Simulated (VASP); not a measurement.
Here is a VASP 6.6.1 calculation.

The input INCAR:

```
  PREC = Accurate
  ENCUT = 500
  EDIFF = 1E-6
  ISMEAR = 0
  SIGMA = 0.05
  LREAL = False
  LASPH = True
  NELM = 120
  ALGO = Normal
  ISIF = 2
  LWAVE = False
  LCHARG = False
  GGA = PE
  NBANDS = 11
  GGA_COMPAT = False
```

Contents of KPOINTS:

```
regular mesh
0
Gamma
  8 8 8
```

POSCAR

```
AlAs
1.0
    0.0000000000      2.8874526297      2.8874526297
    2.8874526297      0.0000000000      2.8874526297
    2.8874526297      2.8874526297      0.0000000000
Al As
1 1
Direct
    0.0000000000      0.0000000000      0.0000000000
    0.7500000000      0.7500000000      0.7500000000
```

Potentials or basis: VASP PAW PBE potentials, release 64 (Al, As).

The run is started by

```bash
$ cat potpaw_PBE.64/Al/POTCAR potpaw_PBE.64/As/POTCAR > POTCAR
$ mpirun -np 1 vasp_std > vasp.out
```

(1) What does it give for the pressure?

(2) Estimate the band gap on the k mesh.

Results:

(1) -1.4 GPa.

(2) 1.53 eV (least direct gap 1.59 eV).

Caveat: the cell differs from its parent crystal (the cell strained).

The PBE single point behind this (2 atoms in its input) took 8.1 s of wall time on one MPI rank of Intel Xeon 6975P-C (Granite Rapids). The host was shared with other jobs, which can slow a run.
